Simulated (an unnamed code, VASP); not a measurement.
Two plane-wave programs on W

```
CELL_PARAMETERS angstrom
0.00000 2.03000 2.03000
2.03000 0.00000 2.03000
2.03000 2.03000 0.00000
ATOMIC_POSITIONS crystal
W 0.00000 0.00000 0.00000
```

Alike in both runs: task single point; functional PBE; k mesh 21 × 21 × 21; occupations gaussian, width 0.05 eV; no spin polarisation.

|  | VASP | unnamed code |
| --- | --- | --- |
| version | VASP 6.6.1 | unnamed code |
| potentials or method | VASP PAW PBE potentials, release 64 (W_sv) | scalar-relativistic, plane waves |
| plane-wave cutoff (eV) | 500 | 1100 |
| valence electrons in the cell | 14 | 14 |

```tsv
	VASP	unnamed code	unnamed code less VASP
gap on the k mesh at the Fermi level (eV)	none	none	-
pressure (GPa)	-4.3	-4.6	-0.37
```

A gap of «none» marks a metal or a gap that the smearing closes. With one functional, cell and mesh, what is left measures potentials, basis and numerics. The unnamed code's warnings: stress scf threshold loose.

Neither program's run includes spin-orbit coupling.

How long it took:

- unnamed code: 7.6 s of wall time on 2 threads of an Arm Neoverse V1, started by `dft run input.yaml --threads 2 --pin off --max-ram 4096MiB --backend cpu --events-out ev --progress --plain --runs-dir out`.

Each time is that of a single run on a host shared with other jobs, which can slow it. A time includes anything else that the run computed. The unnamed code was a development build. These times show the scale of the cost.
